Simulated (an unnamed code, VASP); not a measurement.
One calculation of K3BaF5, two programs

INCAR

```
SYSTEM = K3BaF5
PREC = Accurate
ENCUT = 600
EDIFF = 1E-6
ISMEAR = 0
SIGMA = 0.1
LREAL = .FALSE.
LASPH = .TRUE.
NELM = 60
ALGO = Normal
ISIF = 3
LWAVE = .FALSE.
LCHARG = .FALSE.
GGA = PE
IBRION = 2
NSW = 90
EDIFFG = -0.04
```

The input KPOINTS:

```
regular mesh
0
G
  3 3 4
  0 0 0
```

File POSCAR:

```
K3BaF5
1.0
    7.0840522000      0.0000000000      0.0000000000
   -3.5420261000      6.1349691600      0.0000000000
    0.0000000000      0.0000000000      4.3562247900
K Ba F
3 1 5
Direct
    0.5930799200      0.0000000000      0.5000000000
    0.4069200800      0.4069200800      0.5000000000
    0.0000000000      0.5930799200      0.5000000000
    0.0000000000      0.0000000000      0.5000000000
    0.2364990000      0.0000000000      0.0000000000
    0.0000000000      0.2364990000      0.0000000000
    0.6666666700      0.3333333300      0.0000000000
    0.3333333300      0.6666666700      0.0000000000
    0.7635010000      0.7635010000      0.0000000000
```

Input for the unnamed code:

```yaml
crystal:
  lattice:
    - [7.0840522, 0.0, 0.0]
    - [-3.5420261, 6.13496916, 0.0]
    - [0.0, 0.0, 4.35622479]
  atoms:
    - { symbol: K, position: [0.59307992, 0.0, 0.5] }
    - { symbol: K, position: [0.40692008, 0.40692008, 0.5] }
    - { symbol: K, position: [0.0, 0.59307992, 0.5] }
    - { symbol: Ba, position: [0.0, 0.0, 0.5] }
    - { symbol: F, position: [0.236499, 0.0, 0.0] }
    - { symbol: F, position: [0.0, 0.236499, 0.0] }
    - { symbol: F, position: [0.66666667, 0.33333333, 0.0] }
    - { symbol: F, position: [0.33333333, 0.66666667, 0.0] }
    - { symbol: F, position: [0.763501, 0.763501, 0.0] }
basis:
  ecutwfc: 420
kpoints:
  mp_grid: { grid: [3, 3, 4] }
hamiltonian:
  xc: pbe
scf:
  occupations: { method: gaussian, width: 0.1 }
  lower_state_search: "off"
output:
  forces: true
  stress: true
  eigenvalues: true
relax:
  adjacent_minimum: "off"
  f_tol: 0.04
  max_steps: 70
  cell: { stress_tol: 0.4 }
```

Change from the starting cell: species swapped into the Lu3Ga5Ni type (P-62m, No. 189).

Alike in both runs: task relaxation of cell and atoms; functional PBE; k mesh 3 × 3 × 4; occupations gaussian, width 0.1 eV; no spin polarisation.

|  | VASP | unnamed code |
| --- | --- | --- |
| version | VASP 6.6.1 | unnamed code |
| potentials or method | VASP PAW PBE potentials, release 64 (K_sv, Ba_sv, F) | scalar-relativistic, plane waves, PAW |
| plane-wave cutoff (eV) | 600 | 420 |
| valence electrons in the cell | 72 | 72 |

|  | VASP | unnamed code | unnamed code less VASP |
| --- | --- | --- | --- |
| gap on the k mesh at the Fermi level, each at its own relaxed structure (eV) | 4.16 | 4.22 | +0.058 |
| relaxed volume (Å³/atom) | 21.68 | 21.63 | -0.052 |
| relaxed length of the cell vector where the two differ most in proportion (Å) | 3.535 | 3.520 | -0.0146 |

Spin-orbit coupling is off throughout.

Time and hardware:

|  | unnamed code | VASP |
| --- | --- | --- |
| wall time | 46 s | not given |
| run on | 1 thread | 1 core |
| processor | Intel Xeon 6975P-C (Granite Rapids) | Intel Xeon 6975P-C (Granite Rapids) |
| launch command | `dft run input.yaml --threads 1 --pin off --max-ram 2560MiB --backend cpu --events-out ev --progress --plain --runs-dir out` | `mpirun -np 1 vasp_std > vasp.out` |

Each run was timed once on a shared host, so it is rough. The unnamed code's time covers its whole relaxation, of 12 steps. The unnamed code was a development build.
